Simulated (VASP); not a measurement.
A run of VASP 6.6.1 is set up as follows.

INCAR

```
ALGO = Normal
EDIFF = 1E-6
ENCUT = 600
GGA = PE
GGA_COMPAT = F
ISIF = 2
ISMEAR = 0
LASPH = T
LCHARG = F
LREAL = F
LWAVE = F
NBANDS = 36
NELM = 120
PREC = Accurate
SIGMA = 0.15
```

KPOINTS

```
k-points
0
Gamma
  4 4 4
```

File POSCAR:

```
ZrTa2N4
1.0
   -2.3536918865      2.3536918865      5.0088308283
    2.3536918865     -2.3536918865      5.0088308283
    2.3536918865      2.3536918865     -5.0088308283
Zr Ta N
1 2 4
Direct
    0.5000000000      0.5000000000      0.0000000000
    0.7500000000      0.2500000000      0.5000000000
    0.2500000000      0.7500000000      0.5000000000
    0.1235237426      0.1235237426      0.5288342781
    0.4053105355      0.8764762574      0.0000000000
    0.5946894645      0.5946894645      0.4711657219
    0.8764762574      0.4053105355      0.0000000000
```

Potentials or basis: VASP PAW PBE potentials, release 64 (Zr_sv, Ta_pv, N).

Run with:

```bash
$ cat potpaw_PBE.64/Zr_sv/POTCAR potpaw_PBE.64/Ta_pv/POTCAR potpaw_PBE.64/N/POTCAR > POTCAR
$ mpirun -np 1 vasp_std > vasp.out
```

Task: What does it give for the pressure?

Result: 0.5 GPa.

Task: Estimate the largest force.

Result: 0.057 eV/Å.

Forces in eV/Å, atoms in the order of the input:
```
Zr   0.000  0.000  0.000
Ta   0.000  0.000  0.000
Ta   0.000  0.000  0.000
N    0.001  0.001  0.057
N   -0.001  0.001 -0.057
N   -0.001 -0.001  0.057
N    0.001 -0.001 -0.057
```

Caveat: the k points lie up to 0.37 Å⁻¹ apart, too coarse for converged energies and pressures of a metal.

Run time: the PBE single point behind this (7 atoms in its input) took 2.5 min of wall time on one MPI rank of Intel Xeon 8481C. The host was shared, so the time is rough.
